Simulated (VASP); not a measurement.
Here is a VASP 6.6.1 calculation.

Contents of INCAR:

```
  PREC = Accurate
  ENCUT = 600
  EDIFF = 1E-6
  ISMEAR = 0
  SIGMA = 0.02
  LREAL = F
  LASPH = T
  NELM = 120
  ALGO = Normal
  ISIF = 2
  LWAVE = F
  LCHARG = T
  GGA = PE
  LELF = T
  LVHAR = T
  NBANDS = 19
  GGA_COMPAT = F
```

The input KPOINTS:

```
Automatic mesh
0
Gamma
  6 6 6
```

The input POSCAR:

```
BaF2
1.0
    0.0000000000      3.1232142270      3.1232142270
    3.1232142270      0.0000000000      3.1232142270
    3.1232142270      3.1232142270      0.0000000000
Ba F
1 2
Direct
    0.0000000000      0.0000000000      0.0000000000
    0.2500000000      0.2500000000      0.2500000000
    0.7500000000      0.7500000000      0.7500000000
```

Potentials or basis: VASP PAW PBE potentials, release 64 (Ba_sv, F).

Run with:

```bash
$ cat potpaw_PBE.64/Ba_sv/POTCAR potpaw_PBE.64/F/POTCAR > POTCAR
$ mpirun -np 1 vasp_std > vasp.out
```

Q: Predict the pressure.

A: 0.9 GPa.

Q: What does it give for the band gap on the k mesh?

A: 6.68 eV (least direct gap 6.73 eV).

Caveat: spin-orbit coupling is left out, which moves the levels of the heavy elements. A k mesh can miss the band edges.

Cost: the PBE single point behind this (3 atoms in its input) needed 19 s of wall time on one MPI rank of Intel Xeon Platinum 8259CL (Skylake/Cascade Lake). The host was shared with other jobs, which can slow a run.
